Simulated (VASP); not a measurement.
Input of a VASP 6.6.1 run:

File INCAR:

```
SYSTEM = Ti
PREC     = Accurate       ! precision mode
ENCUT    = 500            ! plane-wave cutoff, eV
EDIFF    = 1E-7           ! SCF threshold, eV
ISMEAR   = -1             ! smearing method
SIGMA    = 0.1            ! smearing width, eV
LREAL    = .FALSE.        ! projectors in reciprocal space
LASPH    = .TRUE.         ! aspherical terms in the spheres
NELM     = 120            ! most SCF steps
ALGO     = Normal         ! electronic algorithm
ISIF     = 3              ! what is computed and relaxed
LWAVE    = .FALSE.        ! write WAVECAR
LCHARG   = .FALSE.        ! write CHGCAR
GGA      = CA             ! functional
IBRION   = 2              ! ionic algorithm
NSW      = 80             ! ionic steps
EDIFFG   = -0.01          ! ionic threshold
PSTRESS  = 100.0        
GGA_COMPAT= .FALSE.      
NELMIN   = 4
```

The input KPOINTS:

```
Automatic mesh
0
G
  10 10 10
  0 0 0
```

File POSCAR:

```
Ti
1.0
    2.8422950000      0.0000000000      0.0000000000
   -0.9474316370      2.6797414353      0.0000000000
   -0.9474316370     -1.3398706547      2.3207241949
Ti
1
Direct
    0.0000000000      0.0000000000      0.0000000000
```

Potentials or basis: VASP PAW LDA potentials, release 64 (Ti_sv).

The run is started by

```bash
$ cat potpaw_LDA.64/Ti_sv/POTCAR > POTCAR
$ mpirun -np 1 vasp_std > vasp.out
```

Task: Predict the relaxed cell.

Result: a = 2.674 Å, b = 2.674 Å, c = 2.674 Å, α = 109.47°, β = 109.47°, γ = 109.47°.

Task: What does it give for the space group after relaxing (to 0.1 Å)?

Result: Im-3m (No. 229).

Task: Predict the band gap on the k mesh.

Result: Zero (bands 6 and 7 overlap by 1.80 eV).

The path:
```csv
step,energy change (eV),largest force (eV/Å),pressure (GPa),volume (Å³)
1,0.0000,0.0000,-10.49,17.68
2,0.2938,0.0000,40.01,12.50
3,-0.0323,0.0000,9.40,14.77
4,-0.0290,0.0000,9.93,14.71
```

Caveat: the cell is relaxed towards a set pressure, so the run minimises the enthalpy, not the energy; the volume moved by over 15 % at a fixed basis, so the end points are rough. LDA usually gives volumes a few per cent too small.

Timing: the LDA cell relaxation behind this took 44 s on one MPI rank of AMD EPYC 7R43 (Zen 3). The host was shared, so the time is rough.
